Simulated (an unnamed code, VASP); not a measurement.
In2BiP: VASP beside the unnamed code

```
CELL_PARAMETERS angstrom
4.42366 0.00000 0.00000
0.00000 4.42366 0.00000
0.00000 0.00000 12.54114
ATOMIC_POSITIONS crystal
P 0.50000 0.00000 0.10774
P 0.00000 0.50000 0.89226
In 0.50000 0.50000 0.00000
In 0.00000 0.00000 0.78346
In 0.50000 0.50000 0.50000
In 0.00000 0.00000 0.21654
Bi 0.50000 0.00000 0.64142
Bi 0.00000 0.50000 0.35858
```

Alike in both runs: task single point; functional r2SCAN; k mesh 6 × 6 × 2; occupations fermi-dirac, width 0.02 eV; no spin polarisation.

|  | VASP | unnamed code |
| --- | --- | --- |
| version | VASP 6.6.1 | unnamed code |
| potentials or method | VASP PAW PBE potentials, release 64 (P, In_d, Bi_d) | plane waves, PAW |
| plane-wave cutoff (eV) | 520 | 500 |
| valence electrons in the cell | 92 | 92 |

|  | VASP | unnamed code | unnamed code less VASP |
| --- | --- | --- | --- |
| pressure (GPa) | 1.5 | 1.6 | +0.09 |
| rms of the force components (eV/Å) | 0.008 | 0.007 | -0.0007 |

VASP's potentials were made for PBE, not for r2SCAN.

Spin-orbit coupling is off throughout.

How long it took:

|  | VASP | unnamed code |
| --- | --- | --- |
| wall time | not given | 25 s |
| run on | 1 core | 2 threads |
| processor | AMD EPYC (Zen 3) | Arm Neoverse V2 |
| launch command | `mpirun -np 1 vasp_std > vasp.out` | `dft run input.yaml --threads 2 --pin off --max-ram 3686MiB --backend cpu --events-out ev --progress --plain --runs-dir out` |

Each run was timed once on a host shared with other jobs, which can slow it. A time includes anything else that the run computed. The unnamed code was a development build.
